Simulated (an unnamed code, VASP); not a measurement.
# Two plane-wave programs on LiH

File INCAR:

```
SYSTEM = LiH
  ALGO = Normal
  EDIFF = 1E-6
  ENCUT = 520
  GGA = PS
  ISIF = 2
  ISMEAR = 0
  LASPH = .TRUE.
  LCHARG = .FALSE.
  LREAL = .FALSE.
  LWAVE = .FALSE.
  NBANDS = 24
  NELM = 60
  PREC = Accurate
  SIGMA = 0.05
```

Contents of KPOINTS:

```
k-points
0
G
  9 9 2
  0 0 0
```

POSCAR

```
LiH
1.0
    1.9895719486     -1.9895719486      0.0000000000
    1.9895719486      0.0000000000     -1.9895719486
    8.5356380634      8.5356380634      8.5356380634
Li H
6 6
Direct
    1.0000000000      0.0000000000      0.3496350127
    0.3333333333      0.3333333333      0.1942416737
    0.6666666667      0.6666666667      0.5050283517
    1.0000000000      1.0000000000      0.8158150297
    0.3333333333      0.3333333333      0.6604216907
    0.6666666667      0.6666666667      0.0388483347
    0.6666666667      0.6666666667      0.2719383432
    0.0000000000      0.0000000000      0.1165450042
    0.3333333333      0.3333333333      0.4273316822
    0.6666666667      0.6666666667      0.7381183602
    1.0000000000      1.0000000000      0.5827250212
    0.3333333333      0.3333333333      0.8935116992
```

Input for the unnamed code:

```yaml
crystal:
  lattice:
    - [1.9895719486, -1.9895719486, 0.0]
    - [1.9895719486, 0.0, -1.9895719486]
    - [8.5356380634, 8.5356380634, 8.5356380634]
  atoms:
    - { symbol: Li, position: [1.0, 0.0, 0.3496350127] }
    - { symbol: Li, position: [0.3333333333, 0.3333333333, 0.1942416737] }
    - { symbol: Li, position: [0.6666666667, 0.6666666667, 0.5050283517] }
    - { symbol: Li, position: [1.0, 1.0, 0.8158150297] }
    - { symbol: Li, position: [0.3333333333, 0.3333333333, 0.6604216907] }
    - { symbol: Li, position: [0.6666666667, 0.6666666667, 0.0388483347] }
    - { symbol: H, position: [0.6666666667, 0.6666666667, 0.2719383432] }
    - { symbol: H, position: [0.0, 0.0, 0.1165450042] }
    - { symbol: H, position: [0.3333333333, 0.3333333333, 0.4273316822] }
    - { symbol: H, position: [0.6666666667, 0.6666666667, 0.7381183602] }
    - { symbol: H, position: [1.0, 1.0, 0.5827250212] }
    - { symbol: H, position: [0.3333333333, 0.3333333333, 0.8935116992] }
basis:
  ecutwfc: 420
kpoints:
  mp_grid: { grid: [9, 9, 2] }
hamiltonian:
  xc: pbesol
scf:
  occupations: { method: gaussian, width: 0.05 }
output:
  forces: true
  stress: true
  eigenvalues: true
```

Alike in both runs: task single point; functional PBEsol; k mesh 9 × 9 × 2; occupations gaussian, width 0.05 eV; no spin polarisation.

```csv
,VASP,unnamed code
version,VASP 6.6.1,unnamed code
potentials or method,"VASP PAW PBE potentials, release 64 (Li_sv, H)","scalar-relativistic, plane waves, PAW"
plane-wave cutoff (eV),520,420
valence electrons in the cell,24,24
```

The unnamed code gave:

| Property | Result |
| --- | --- |
| gap on the k mesh at the Fermi level (eV) | 1.45 |
| least direct gap on the mesh (eV) | 1.53 |
| rms of the force components (eV/Å) | 0.270 |

**Question.** What did VASP give for the same quantities?

**Answer.** gap on the k mesh at the Fermi level (eV): 1.45; least direct gap on the mesh (eV): 1.53; rms of the force components (eV/Å): 0.271.

VASP's potentials were made for PBE, not for PBEsol. Atom by atom the forces differ by 0.001 eV/Å (rms over components).

Noted on VASP's run: the cutoff is under 1.25 times that of the potentials, so the pressure is a little rough.

Time and hardware:

|  | unnamed code | VASP |
| --- | --- | --- |
| wall time | 1.8 s | not given |
| run on | 2 threads | 1 core |
| processor | Intel Xeon at 2.6 GHz (Ice Lake) | Intel Xeon Platinum 8488C (Sapphire Rapids) |
| launch command | `dft run input.yaml --threads 2 --pin off --max-ram 5120MiB --backend cpu --events-out ev --progress --plain --runs-dir out` | `mpirun -np 1 vasp_std > vasp.out` |

Each time is that of a single run on a host shared with other jobs, which can slow it. A run may also have computed things that aren't shown. The unnamed code was a development build. These times show the scale of the cost.
